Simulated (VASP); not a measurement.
Input of a VASP 6.6.1 run:

File INCAR:

```
ALGO = Normal
EDIFF = 1E-7
ENCUT = 520
ISIF = 2
ISMEAR = -1
LASPH = T
LCHARG = T
LELF = T
LREAL = F
LVHAR = T
LWAVE = F
NBANDS = 19
NELM = 100
PREC = Accurate
SIGMA = 0.15
```

Contents of KPOINTS:

```
k-points
0
Gamma
  18 18 8
```

Contents of POSCAR:

```
Ti
1.0
    2.8646898959      0.0000000000      0.0000000000
   -1.4323449480      2.4808942238      0.0000000000
    0.0000000000      0.0000000000      4.5460460983
Ti
2
Direct
    0.3333333333      0.6666666667      0.2500000000
    0.6666666667      0.3333333333      0.7500000000
```

Potentials or basis: VASP PAW LDA potentials, release 64 (Ti_sv).

The run is started by

```console
$ cat potpaw_LDA.64/Ti_sv/POTCAR > POTCAR
$ mpirun -np 1 vasp_std > vasp.out
```

Task: Predict the pressure.

Result: -0.2 GPa.

Task: Estimate the band gap on the k mesh.

Result: Zero (bands 12 and 13 overlap by 1.10 eV).

Cost: the LDA single point behind this (2 atoms in its input) took 56 s of wall time on one MPI rank of AMD EPYC 9R45 (Zen 5). The host was shared with other jobs.
